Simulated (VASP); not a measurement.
Set up this calculation in VASP 6.6.1, as the native input.

```yaml
Task: single point
Functional: PBE
Potentials_or_basis: VASP PAW PBE potentials, release 64 (B, N)
Cutoff: 520 eV
k_mesh: 1 × 1 × 1, shifted
Occupations: fermi-dirac, width 0.01 eV
Spin: collinear spin
Fixed_moment: 1 μB
Dipole_correction: no
Further_INCAR_settings: LREAL = Auto; ALGO = Normal; EDIFF = 1e-06; NBANDS = 86
```

The structure of B16N15 (a cell with a defect) lies in POSCAR:

```
B16N15
1.0
   -3.6241103800      3.6241103800     -3.6241103800
    3.6241103800      3.6241103800      3.6241103800
    3.6241103800     -3.6241103800     -3.6241103800
B N
16 15
Direct
    0.0032197572      0.0034975442      0.0033661183
   -0.0029113957      0.2514842432      0.7492399382
    0.0031499695      0.4996409361      0.4995084257
   -0.0028208805      0.7477102996      0.2454726317
    0.2512182706      0.0017543435      0.7535543136
    0.2411524929      0.2342975758      0.4995312917
    0.2512078922      0.4978838190      0.2497801096
    0.2529607224      0.7537511993      0.0033688981
    0.4837405370     -0.0083427300      0.4995113094
    0.5165554476      0.2670723688      0.2568084270
    0.4993571140      0.4996368778     -0.0043398395
    0.5009446198      0.7476251709      0.7492532107
    0.7473632358      0.0017530184      0.2497786317
    0.7490955866      0.2498965209     -0.0043501873
    0.7592374038      0.5097788195      0.7422015319
    0.7491140229      0.7536787597      0.4995173186
   -0.0038126727     -0.0030889338      0.2482711469
    0.0001464702      0.2506860717     -0.0004975074
    0.0041395241      0.5034403121      0.7497015155
    0.0001777048      0.7507010463      0.4995149922
    0.2561393028      0.0066736436      0.0112006490
    0.2474207901      0.2481529897      0.7507575772
    0.2558715585      0.4947222359      0.4995178589
    0.2463617040      0.7467004457      0.2482638885
    0.4976049263     -0.0020485982      0.7507575409
    0.5027090956      0.5044670213      0.2493245879
    0.5001521864      0.7506890501     -0.0004875724
    0.7441882227      0.0063993341      0.4995119882
    0.7539435137      0.2532443792      0.2493153300
    0.7444481957      0.4949873772     -0.0121713531
    0.7529014087      0.7546717375      0.7497059754
```

One way to write it, as run:

INCAR

```
SYSTEM = B16N15
PREC = Accurate
ENCUT = 520
EDIFF = 1E-6
ISMEAR = -1
SIGMA = 0.01
LREAL = Auto
LASPH = .True.
NELM = 200
ALGO = Normal
ISIF = 2
LWAVE = .False.
LCHARG = .True.
ISPIN = 2
MAGMOM = 0 0 0 0 0 0.07 0 0 0.07 0.07 0 0 0 0 0.07 0 0.01 0.01 0.01 0 0 0.01 0 0.01 0.01 0.01 0.01 0 0.01 0 0.01
LORBIT = 11
NUPDOWN = 1.0
GGA = PE
LELF = .True.
LVHAR = .True.
NBANDS = 86
GGA_COMPAT = .False.
```

KPOINTS

```
Automatic mesh
0
Gamma
  1 1 1
  0.25 0.25 0.25
```

Potentials or basis: VASP PAW PBE potentials, release 64 (B, N).

The run is started by

```bash
$ cat potpaw_PBE.64/B/POTCAR potpaw_PBE.64/N/POTCAR > POTCAR
$ mpirun -np 1 vasp_std > vasp.out
```

It gave:

The pressure is -1.6 GPa. The largest force is 0.026 eV/Å. The net moment is 1.00 μB per cell. The site moments are B +0.01, +0.00, +0.12 (each value once); N +0.01, +0.00, -0.00 (each value once) μB and the valence electrons inside the program's atomic spheres are B 2.02, 2.01, 1.91 (each value once); N 3.98, 3.97, 3.94 (each value once).

Caveat: the k points lie up to 1.23 Å⁻¹ apart, too coarse for converged energies, forces and pressures; the total moment is fixed, so each spin has its own Fermi level and the state may be an excited one.

It took 2.5 min on 1 thread of Intel Xeon 8481C, with other jobs on the host, peak memory 0.39 GiB.
